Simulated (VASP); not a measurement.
Write the native input for VASP 6.6.1 that does the following.

```yaml
Task: relaxation of cell and atoms
Functional: LDA
Potentials_or_basis: VASP PAW LDA potentials, release 64 (Ga_d, Se)
Cutoff: 500 eV
k_mesh: 6 × 6 × 2
Occupations: gaussian, width 0.01 eV
Spin: no spin polarisation
Dipole_correction: no
Further_INCAR_settings: ALGO = Normal; EDIFF = 1e-07; IBRION = 2; EDIFFG = -0.005; NSW = 80; ISIF = 3
```

The structure of GaSe lies in POSCAR:

```
GaSe
1.0
    3.7420000000      0.0000000000      0.0000000000
   -1.8710000000      3.2406670600      0.0000000000
    0.0000000000      0.0000000000     15.9190000000
Ga Se
4 4
Direct
    0.3333333300      0.6666666700      0.1770000000
    0.6666666700      0.3333333300      0.6770000000
    0.3333333300      0.6666666700      0.3230000000
    0.6666666700      0.3333333300      0.8230000000
    0.3333333300      0.6666666700      0.6000000000
    0.6666666700      0.3333333300      0.1000000000
    0.3333333300      0.6666666700      0.9000000000
    0.6666666700      0.3333333300      0.4000000000
```

One way to write it, as run:

INCAR

```
SYSTEM = GaSe
PREC     = Accurate       ! precision mode
ENCUT    = 500            ! plane-wave cutoff, eV
EDIFF    = 1E-7           ! SCF threshold, eV
ISMEAR   = 0              ! smearing method
SIGMA    = 0.01           ! smearing width, eV
LREAL    = .FALSE.        ! projectors in reciprocal space
LASPH    = .TRUE.         ! aspherical terms in the spheres
NELM     = 120            ! most SCF steps
ALGO     = Normal         ! electronic algorithm
ISIF     = 3              ! what is computed and relaxed
LWAVE    = .FALSE.        ! write WAVECAR
LCHARG   = .FALSE.        ! write CHGCAR
GGA      = CA             ! functional
IBRION   = 2              ! ionic algorithm
NSW      = 80             ! ionic steps
EDIFFG   = -0.005         ! ionic threshold
GGA_COMPAT= .FALSE.      
NELMIN   = 4
```

KPOINTS

```
Automatic mesh
0
G
  6 6 2
  0 0 0
```

Potentials or basis: VASP PAW LDA potentials, release 64 (Ga_d, Se).

The run is started by

```console
$ cat potpaw_LDA.64/Ga_d/POTCAR potpaw_LDA.64/Se/POTCAR > POTCAR
$ mpirun -np 1 vasp_std > vasp.out
```

Results of the run:

```json
{
 "Relaxed volume": "23.55 Å³/atom",
 "Relaxed cell": "a = 3.718 Å, b = 3.718 Å, c = 15.732 Å, α = 90.00°, β = 90.00°, γ = 120.00°",
 "Space group after relaxing (to 0.1 Å)": "P6_3/mmc (No. 194)",
 "Energy gained by relaxing": "18.0 meV/atom",
 "Ionic steps": "17",
 "Pressure after relaxing": "0.0 GPa",
 "Band gap on the k mesh": "0.82 eV"
}
```

Run time: 28 min on 1 thread of Oxide Virtual Turin-like Processor, with other jobs on the host, peak memory 0.25 GiB.
